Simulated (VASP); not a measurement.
Runs of VASP 6.6.1 on Ir. The structure is that of space group P6/mmm (No. 191), or close to it. The cells are those of the table. This isn't the form of Ir at room conditions, which is fcc.

```csv
cell,gap on the mesh (eV),pressure (GPa),moment (μB)
"a = 4.379, b = 4.379, c = 2.702 Å, angles 90.0, 90.0, 120.0°, 3 atoms",none,0.4,0.00
"a = 4.493, b = 4.493, c = 2.772 Å, angles 90.0, 90.0, 120.0°, 3 atoms",none,-20.2,0.00
"a = 4.320, b = 4.320, c = 2.666 Å, angles 90.0, 90.0, 120.0°, 3 atoms",none,15.2,0.00
"a = 4.436, b = 4.436, c = 2.738 Å, angles 90.0, 90.0, 120.0°, 3 atoms",none,(a),0.00
```

Alike in all rows: task single point; level PBE; potentials or basis VASP PAW PBE potentials, release 64 (Ir); spin collinear; k mesh 11 × 11 × 15; cutoff (eV) 520; smearing fermi-dirac 0.05 eV.

Question: Estimate the missing entries.

Answer: (a) -11.2.

Caveats: spin-orbit coupling is left out, which moves the levels of the heavy elements; the cell stands under tension (at least some runs); the cell stands under pressure (at least some runs).

A k mesh can miss the band edges, and the runs leave out spin-orbit coupling on Ir.

A gap of «none» marks levels without a gap at the run's occupations.

Timing: 4 timed runs behind this (PBE single point; inputs of 3 atoms) needed 2.6 to 3.7 min of wall time each, on one MPI rank of AMD EPYC 9R45 (Zen 5) or Intel Xeon Platinum 8488C (Sapphire Rapids). Launch command: `mpirun -np 1 vasp_std > vasp.out`. The hosts were shared with other jobs, which can slow a run.
